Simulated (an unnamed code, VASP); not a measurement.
# One calculation of BaTe, two programs

```
Ba Te
1.0
     4.98008   -0.08549   -0.00393
    -2.56408    4.22907   -0.02821
    -0.01337   -0.11849   17.16285
Ba Te
4 4
Direct
  0.69758 0.40053 0.89263
  0.29727 0.66999 0.11528
  0.30988 0.65394 0.36544
  0.63598 0.27462 0.62410
  0.04726 0.04037 0.01256
  0.98850 0.98504 0.50531
  0.67088 0.30669 0.25358
  0.35265 0.66882 0.73111
```

Change from the starting cell: cell x1, atoms moved at random (sigma 0.15 Å) and cell strained at random (1.5 %), then relaxed without symmetry.

Alike in both runs: task relaxation of cell and atoms; functional PBE; k mesh 3 × 3 × 1; occupations gaussian, width 0.1 eV; no spin polarisation.

|  | VASP | unnamed code |
| --- | --- | --- |
| version | VASP 6.6.1 | unnamed code |
| potentials or method | VASP PAW PBE potentials, release 64 (Ba_sv, Te) | scalar-relativistic, plane waves, PAW |
| plane-wave cutoff (eV) | 600 | 420 |
| valence electrons in the cell | 64 | 104 |

```tsv
	VASP	unnamed code	unnamed code less VASP
gap on the k mesh at the Fermi level, each at its own relaxed structure (eV)	1.85	1.91	+0.062
relaxed volume (Å³/atom)	45.02	44.54	-0.487
relaxed length of the cell vector where the two differ most in proportion (Å)	16.815	16.751	-0.0641
```

VASP's potentials hold 64 valence electrons a cell and the unnamed code's 104, so a difference there can come from the potentials and not from the codes.

The k mesh is coarse, so the values compare programs but aren't converged. Spin-orbit coupling is off throughout.

Time and hardware:

- unnamed code: 81 s of wall time on 1 thread of an Arm Neoverse V2, started by `dft run input.yaml --threads 1 --pin off --max-ram 2560MiB --backend cpu --events-out ev --progress --plain --runs-dir out`.

Each run was timed once on a shared host, so it is rough. The unnamed code's time covers its whole relaxation, of 6 steps. The unnamed code was a development build.
